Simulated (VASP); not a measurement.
# HfO2 in VASP: notebook, part 2 of 3

VASP 6.6.1.

## (3) Single point, PBE+D3(BJ)

This run uses another cell than the first one.

File INCAR:

```
SYSTEM = HfO2
PREC = Accurate
ENCUT = 520
EDIFF = 1E-6
ISMEAR = 0
SIGMA = 0.02
LREAL = .False.
LASPH = .True.
NELM = 120
ALGO = Normal
ISIF = 2
LWAVE = .False.
LCHARG = .False.
LDIPOL = .True.
IDIPOL = 3
DIPOL = 0.5 0.5 0.500
GGA = PE
IVDW = 12
NBANDS = 18
GGA_COMPAT = .False.
NELMDL = -8
```

File KPOINTS:

```
regular mesh
0
Gamma
  9 9 1
  0 0 0
```

File POSCAR:

```
HfO2
1.0
    3.0700000000      0.0000000000      0.0000000000
   -1.5350000000      2.6586979896      0.0000000000
    0.0000000000      0.0000000000     32.0000000000
Hf O
1 2
Direct
    0.0000000000      0.0000000000      0.5000000000
    0.3333333333      0.6666666667      0.5272656250
    0.6666666667      0.3333333333      0.4727343750
```

Potentials or basis: VASP PAW PBE potentials, release 64 (Hf_pv, O).

On the command line:

```bash
$ cat potpaw_PBE.64/Hf_pv/POTCAR potpaw_PBE.64/O/POTCAR > POTCAR
$ mpirun -np 1 vasp_std > vasp.out
```

OUTCAR:

```text
SYSTEM = HfO2
   PREC = Accurate
   ENCUT = 520
   EDIFF = 1E-6
   ISMEAR = 0
   LREAL = .False.
   LASPH = .True.
   NELM = 120
   ISIF = 2
   GGA = PE
   IVDW = 12
   NELMDL = -8
 IVDW          = 12

 ion  position               nearest neighbor table
   1  0.000  0.000  0.500-   2 1.98   3 1.98   2 1.98   3 1.98   3 1.98   2 1.98
   2  0.333  0.667  0.527-   1 1.98   1 1.98   1 1.98
   3  0.667  0.333  0.473-   1 1.98   1 1.98   1 1.98

  LATTYP: Found a hexagonal cell.
 ALAT       =     3.0700000000
 C/A-ratio  =    10.4234527687

  Lattice vectors:

 A1 = (   3.0700000000,   0.0000000000,   0.0000000000)
 A2 = (  -1.5350000000,   2.6586979896,   0.0000000000)
 A3 = (   0.0000000000,   0.0000000000,  32.0000000000)

Analysis of symmetry for initial positions (statically):
=====================================================================
 Subroutine PRICEL returns:
 Original cell was already a primitive cell.

 Routine SETGRP: Setting up the symmetry group for a
 hexagonal supercell.

 Subroutine GETGRP returns: Found 12 space group operations
 (whereof 12 operations were pure point group operations)
 out of a pool of 24 trial point group operations.

The static configuration has the point symmetry D_3d.

Analysis of symmetry for dynamics (positions and initial velocities):
=====================================================================
 Subroutine PRICEL returns:
 Original cell was already a primitive cell.

 Routine SETGRP: Setting up the symmetry group for a
 hexagonal supercell.

 Subroutine GETGRP returns: Found 12 space group operations
 (whereof 12 operations were pure point group operations)
 out of a pool of 24 trial point group operations.

The dynamic configuration has the point symmetry D_3d.

 Subroutine INISYM returns: Found 12 space group operations
 (whereof 12 operations are pure point group operations),
 and found     1 'primitive' translations

----------------------------------------------------------------------------------------

                                     Primitive cell

  volume of cell :     261.1905

  direct lattice vectors                    reciprocal lattice vectors
     3.070000000  0.000000000  0.000000000     0.325732899  0.188061977  0.000000000
    -1.535000000  2.658697990  0.000000000     0.000000000  0.376123954  0.000000000
     0.000000000  0.000000000 32.000000000     0.000000000  0.000000000  0.031250000

  length of vectors
     3.070000000  3.070000000 32.000000000     0.376123954  0.376123954  0.031250000

  position of ions in fractional coordinates (direct lattice)
     0.000000000  0.000000000  0.500000000
     0.333333333  0.666666667  0.527265625
     0.666666667  0.333333333  0.472734375

  ion indices of the primitive-cell ions
   primitive index   ion index
                 1           1
                 2           2
                 3           3

----------------------------------------------------------------------------------------

 KPOINTS: regular mesh

Automatic generation of k-mesh.
 Grid dimensions read from file:
 generate k-points for:    9    9    1

 Generating k-lattice:

[... 27 lines left out ...]
  0.222222  0.222222  0.000000      6.000000
  0.333333  0.222222  0.000000     12.000000
  0.333333  0.333333  0.000000      2.000000
   k-points           NKPTS =     12   k-points in BZ     NKDIM =     12   number of bands    NBANDS=     18
   number of dos      NEDOS =    301   number of ions     NIONS =      3
   total plane-waves  NPLWV = 138240
   dimension x,y,z NGX =    24 NGY =   24 NGZ =  240
   dimension x,y,z NGXF=    48 NGYF=   48 NGZF=  480
   ions per type =               1   2
   NGX,Y,Z   is equivalent  to a cutoff of  13.00, 13.00, 12.47 a.u.
   NGXF,Y,Z  is equivalent  to a cutoff of  25.99, 25.99, 24.94 a.u.
 SYSTEM =  HfO2
   PREC   = accura    normal or accurate (medium, high low for compatibility)
   ISTART =      0    job   : 0-new  1-cont  2-samecut
   ICHARG =      2    charge: 1-file 2-atom 10-const
   ISPIN  =      1    spin polarized calculation?
   LNONCOLLINEAR =      F non collinear calculations
   LSORBIT =      F    spin-orbit coupling
   LASPH  =      T    aspherical Exc in radial PAW
   ENCUT  =  520.0 eV  38.22 Ry    6.18 a.u.   5.71  5.71 59.50*2*pi/ulx,y,z
   NELM   =    120;   NELMIN=  2; NELMDL= -8     # of ELM steps
   EDIFF  = 0.1E-05   stopping-criterion for ELM
   LREAL  =      F    real-space projection
   EDIFFG = 0.1E-04   stopping-criterion for IOM
   NSW    =      0    number of steps for IOM
   IBRION =     -1    ionic relax: 0-MD 1-quasi-New 2-CG
   NFREE  =      0    steps in history (QN), initial steepest desc. (CG)
   ISIF   =      2    stress and relaxation
   ISYM   =      2    0-nonsym 1-usesym 2-fastsym
   POTIM  = 0.5000    time-step for ionic-motion
   TEBEG  =    0.0;   TEEND  =   0.0 temperature during run
   PSTRESS=    0.0 pullay stress
   NELECT =      22.0000    total number of electrons
   NUPDOWN=      -1.0000    fix difference up-down
   EMIN   =  10.00;   EMAX   =-10.00  energy-range for DOS
   EFERMI =   0.00;   METHOD = LEGACY
   ISMEAR =     0;   SIGMA  =   0.02  broadening in eV -4-tet -1-fermi 0-gaus
   EFERMI_NEDOS =   21; number of points for ismear=-14 and -15
   IALGO  =     38    algorithm
   IMIX   =      4    mixing-type and parameters
     AMIX     =   0.40;   BMIX     =  1.00
     AMIX_MAG =   1.60;   BMIX_MAG =  1.00
  volume/ion in A,a.u.               =      87.06       587.53
  Fermi-wavevector in a.u.,A,eV,Ry     =   0.717623  1.356112  7.006774  0.514983
  Thomas-Fermi vector in A             =   1.806351
   LORBIT       =      0    0 simple, 1 ext, 2 COOP (PROOUT), +10 PAW based schemes
   GGA     = PE    functional components
   LHFCALC =     F    Hartree Fock is set to
   AEXX    =    0.0000 exact exchange contribution
   IVDW    =    12    specifies the selected vdW correction
   LEPSILON=     F    determine dielectric tensor
   LRPA    =     F    only Hartree local field effects (RPA)
 non-spin polarized calculation
 Gauss-broadening in eV      SIGMA  =   0.02
  energy-cutoff  :      520.00
  volume of cell :      261.19
 maximum number of plane-waves:      7062
 NGX is ok and might be reduce to    24
   NGX = 11   NGY = 11   NGZ =119

 dipolmoment           0.000000      0.000000      0.000000 electrons x Angstroem

 number of electron      21.9999996 magnetization

 dipolmoment           0.000000      0.000000     -0.000000 electrons x Angstroem

 Free energy of the ion-electron system (eV)
  ---------------------------------------------------
  ext. energy  EPLUGINS =         0.00000000
  ---------------------------------------------------
  free energy    TOTEN  =       -28.82469417 eV

  energy without entropy =      -28.82469417  energy(sigma->0) =      -28.82469417

 E-fermi :  -6.1569     XC(G=0):  -1.8009

 val. band max:       -6.3763405161   @ k =   0.2222   0.1111   0.0000
 cond. band min:      -0.7315367091   @ k =   0.3333   0.3333   0.0000
 fundamental gap:      5.6448038070
 Fermi energy:        -6.1568515467

 k-point     1 :       0.0000    0.0000    0.0000
  band No.  band energies     occupation
      1     -34.6813      2.00000
      2     -33.9617      2.00000
      3     -33.9617      2.00000
      4     -24.2629      2.00000
      5     -21.3902      2.00000
      6     -10.9136      2.00000
[... 229 lines left out ...]
      5     -22.1888      2.00000
      6      -9.6346      2.00000
[... 10 lines left out ...]
     17       6.1880      0.00000
     18       7.1888      0.00000

------------------------ aborting loop because EDIFF is reached ----------------------------------------

 vacuum level on the upper side and lower side of the slab       (xc-potential included)        -0.007        -0.007

 Edisp (eV)   -0.36547

 E8    (eV) :    -0.1656

  FORCE on cell =-STRESS in cart. coord.  units (eV):
  Direction    XX          YY          ZZ          XY          YZ          ZX
  --------------------------------------------------------------------------------------
  -------------------------------------------------------------------------------------
  Total      13.26840    13.26840     6.80232     0.00000    -0.00000     0.00000
  in kB      81.39014    81.39014    41.72634     0.00000    -0.00000     0.00000
  external pressure =       68.17 kB  Pullay stress =        0.00 kB

 VOLUME and BASIS-vectors are now :
 -----------------------------------------------------------------------------
  energy-cutoff  :      520.00
  volume of cell :      261.19
      direct lattice vectors                 reciprocal lattice vectors
     3.070000000  0.000000000  0.000000000     0.325732899  0.188061977  0.000000000
    -1.535000000  2.658697990  0.000000000     0.000000000  0.376123954  0.000000000
     0.000000000  0.000000000 32.000000000     0.000000000  0.000000000  0.031250000

 POSITION                                       TOTAL-FORCE (eV/Angst)
 -----------------------------------------------------------------------------------
      0.00000      0.00000     16.00000        -0.000000      0.000000     -0.000000
     -0.00000      1.77247     16.87250        -0.000000      0.000000      3.928822
      1.53500      0.88623     15.12750         0.000000     -0.000000     -3.928822
 -----------------------------------------------------------------------------------
    total drift:                                0.000000      0.000000     -0.000000

  FREE ENERGIE OF THE ION-ELECTRON SYSTEM (eV)
  ---------------------------------------------------
  free  energy   TOTEN  =       -29.1901663793 eV

  energy  without entropy=      -29.1901663793  energy(sigma->0) =      -29.19016638

 vacuum level on the upper side and lower side of the slab         1.286         1.286
```

Wall time 54 s (1 thread of Intel Xeon 6975P-C (Granite Rapids), shared host); peak memory 0.38 GiB.

Results:

* Free energy: -29.1902 eV
* Largest force: 3.929 eV/Å
* Band gap on the k mesh: 5.64 eV (least direct gap 6.06 eV)
* Dispersion energy per atom: -0.122 eV

Forces on the atoms (eV/Å):
```
Hf   0.000  0.000  0.000
O    0.000  0.000  3.929
O    0.000  0.000 -3.929
```

Caveat: spin-orbit coupling is left out, which moves the levels of the heavy elements.

## (4) Single point, PBE+D3(BJ)

This run uses another cell than the first one.

File INCAR:

```
PREC = Accurate
ENCUT = 520
EDIFF = 1E-6
ISMEAR = 0
SIGMA = 0.02
LREAL = False
LASPH = True
NELM = 120
ALGO = Normal
ISIF = 2
LWAVE = False
LCHARG = False
LDIPOL = True
IDIPOL = 3
DIPOL = 0.5 0.5 0.500
GGA = PE
IVDW = 12
NBANDS = 18
GGA_COMPAT = False
NELMDL = -8
```

File KPOINTS:

```
Automatic mesh
0
Gamma
  9 9 1
```

File POSCAR:

```
HfO2
1.0
    3.0700000000      0.0000000000      0.0000000000
   -1.5350000000      2.6586979896      0.0000000000
    0.0000000000      0.0000000000     32.0000000000
Hf O
1 2
Direct
    0.0000000000      0.0000000000      0.5000000000
    0.3333333333      0.6666666667      0.5293750000
    0.6666666667      0.3333333333      0.4706250000
```

Potentials or basis: VASP PAW PBE potentials, release 64 (Hf_pv, O).

On the command line:

```bash
$ cat potpaw_PBE.64/Hf_pv/POTCAR potpaw_PBE.64/O/POTCAR > POTCAR
$ mpirun -np 1 vasp_std > vasp.out
```

OUTCAR:

```text
PREC = Accurate
   ENCUT = 520
   EDIFF = 1E-6
   ISMEAR = 0
   LREAL = False
   LASPH = True
   NELM = 120
   ISIF = 2
   GGA = PE
   IVDW = 12
   NELMDL = -8
 IVDW          = 12

 ion  position               nearest neighbor table
   1  0.000  0.000  0.500-   2 2.01   3 2.01   2 2.01   3 2.01   3 2.01   2 2.01
   2  0.333  0.667  0.529-   1 2.01   1 2.01   1 2.01
   3  0.667  0.333  0.471-   1 2.01   1 2.01   1 2.01

  LATTYP: Found a hexagonal cell.
 ALAT       =     3.0700000000
 C/A-ratio  =    10.4234527687

  Lattice vectors:

 A1 = (   3.0700000000,   0.0000000000,   0.0000000000)
 A2 = (  -1.5350000000,   2.6586979896,   0.0000000000)
 A3 = (   0.0000000000,   0.0000000000,  32.0000000000)

Analysis of symmetry for initial positions (statically):
=====================================================================
 Subroutine PRICEL returns:
 Original cell was already a primitive cell.

 Routine SETGRP: Setting up the symmetry group for a
 hexagonal supercell.

 Subroutine GETGRP returns: Found 12 space group operations
 (whereof 12 operations were pure point group operations)
 out of a pool of 24 trial point group operations.

The static configuration has the point symmetry D_3d.

Analysis of symmetry for dynamics (positions and initial velocities):
=====================================================================
 Subroutine PRICEL returns:
 Original cell was already a primitive cell.

 Routine SETGRP: Setting up the symmetry group for a
 hexagonal supercell.

 Subroutine GETGRP returns: Found 12 space group operations
 (whereof 12 operations were pure point group operations)
 out of a pool of 24 trial point group operations.

The dynamic configuration has the point symmetry D_3d.

 Subroutine INISYM returns: Found 12 space group operations
 (whereof 12 operations are pure point group operations),
 and found     1 'primitive' translations

----------------------------------------------------------------------------------------

                                     Primitive cell

[... 107 lines left out ...]
   IVDW    =    12    specifies the selected vdW correction
   LEPSILON=     F    determine dielectric tensor
   LRPA    =     F    only Hartree local field effects (RPA)
 non-spin polarized calculation
 Gauss-broadening in eV      SIGMA  =   0.02
  energy-cutoff  :      520.00
  volume of cell :      261.19
 maximum number of plane-waves:      7062
 NGX is ok and might be reduce to    24
   NGX = 11   NGY = 11   NGZ =119

 dipolmoment           0.000000      0.000000      0.000000 electrons x Angstroem

 number of electron      21.9999996 magnetization

 dipolmoment           0.000000      0.000000     -0.000000 electrons x Angstroem

 Free energy of the ion-electron system (eV)
  ---------------------------------------------------
  ext. energy  EPLUGINS =         0.00000000
  ---------------------------------------------------
  free energy    TOTEN  =       -29.24620980 eV

  energy without entropy =      -29.24620980  energy(sigma->0) =      -29.24620980

 E-fermi :  -6.4502     XC(G=0):  -1.8214

 val. band max:       -6.6566188056   @ k =   0.2222   0.1111   0.0000
 cond. band min:      -1.1777988578   @ k =   0.4444  -0.0000   0.0000
 fundamental gap:      5.4788199478
 Fermi energy:        -6.4502279769

 k-point     1 :       0.0000    0.0000    0.0000
  band No.  band energies     occupation
      1     -35.0592      2.00000
      2     -34.3624      2.00000
      3     -34.3624      2.00000
      4     -24.2585      2.00000
      5     -21.7283      2.00000
      6     -10.7187      2.00000
[... 229 lines left out ...]
      5     -22.4447      2.00000
      6      -9.7111      2.00000
[... 10 lines left out ...]
     17       6.2429      0.00000
     18       7.1139      0.00000

------------------------ aborting loop because EDIFF is reached ----------------------------------------

 vacuum level on the upper side and lower side of the slab       (xc-potential included)        -0.008        -0.008

 Edisp (eV)   -0.36326

 E8    (eV) :    -0.1648

  FORCE on cell =-STRESS in cart. coord.  units (eV):
  Direction    XX          YY          ZZ          XY          YZ          ZX
  --------------------------------------------------------------------------------------
  -------------------------------------------------------------------------------------
  Total      10.12002    10.12002     4.27298    -0.00000     0.00000    -0.00000
  in kB      62.07758    62.07758    26.21104    -0.00000     0.00000    -0.00000
  external pressure =       50.12 kB  Pullay stress =        0.00 kB

 VOLUME and BASIS-vectors are now :
 -----------------------------------------------------------------------------
  energy-cutoff  :      520.00
  volume of cell :      261.19
      direct lattice vectors                 reciprocal lattice vectors
     3.070000000  0.000000000  0.000000000     0.325732899  0.188061977  0.000000000
    -1.535000000  2.658697990  0.000000000     0.000000000  0.376123954  0.000000000
     0.000000000  0.000000000 32.000000000     0.000000000  0.000000000  0.031250000

 POSITION                                       TOTAL-FORCE (eV/Angst)
 -----------------------------------------------------------------------------------
      0.00000      0.00000     16.00000         0.000000      0.000000      0.000000
     -0.00000      1.77247     16.94000         0.000000      0.000000      2.300646
      1.53500      0.88623     15.06000        -0.000000     -0.000000     -2.300646
 -----------------------------------------------------------------------------------
    total drift:                                0.000000      0.000000     -0.000000

  FREE ENERGIE OF THE ION-ELECTRON SYSTEM (eV)
  ---------------------------------------------------
  free  energy   TOTEN  =       -29.6094680093 eV

  energy  without entropy=      -29.6094680093  energy(sigma->0) =      -29.60946801

 vacuum level on the upper side and lower side of the slab         1.326         1.326
```

OSZICAR:

```text
N       E                     dE             d eps       ncg     rms          rms(c)
DAV:   1     0.147933323707E+03    0.14793E+03   -0.10372E+04   560   0.897E+02
DAV:   2    -0.147380536624E+02   -0.16267E+03   -0.15487E+03   588   0.213E+02
DAV:   3    -0.342404817727E+02   -0.19502E+02   -0.19444E+02   518   0.778E+01
[... 17 lines left out ...]
DAV:  21    -0.292461667901E+02   -0.13525E-03   -0.10801E-05   538   0.108E-02    0.139E-03
DAV:  22    -0.292461893714E+02   -0.22581E-04   -0.58254E-07   522   0.275E-03    0.140E-03
DAV:  23    -0.292462043586E+02   -0.14987E-04   -0.27912E-07   444   0.175E-03    0.564E-04
DAV:  24    -0.292462088966E+02   -0.45380E-05   -0.14508E-07   440   0.109E-03    0.117E-03
DAV:  25    -0.292462098010E+02   -0.90441E-06   -0.70362E-09   520   0.421E-04
   1 F= -.29609468E+02 E0= -.29609468E+02  d E =-.941580E-49
```

Wall time 49 s (1 thread of Intel Xeon 6975P-C (Granite Rapids), shared host); peak memory 0.39 GiB.

What came out:

```yaml
Free_energy: -29.6095 eV
Largest_force: 2.301 eV/Å
Band_gap_on_the_k_mesh: 5.48 eV (least direct gap 5.73 eV)
Dispersion_energy_per_atom: -0.121 eV
```

Forces in eV/Å, atoms in the order of the input:
```
Hf   0.000  0.000  0.000
O    0.000  0.000  2.301
O    0.000  0.000 -2.301
```

Levels at points of the mesh, in eV from the valence-band top:
```tsv
k point	band 9	band 10	band 11	band 12	band 13	band 14
(0.00, 0.00, 0.00)	-0.87	-0.14	-0.14	5.86	5.86	6.56
```

Caveat: spin-orbit coupling is left out, which moves the levels of the heavy elements.

(Part 2 of 3 ends here.)
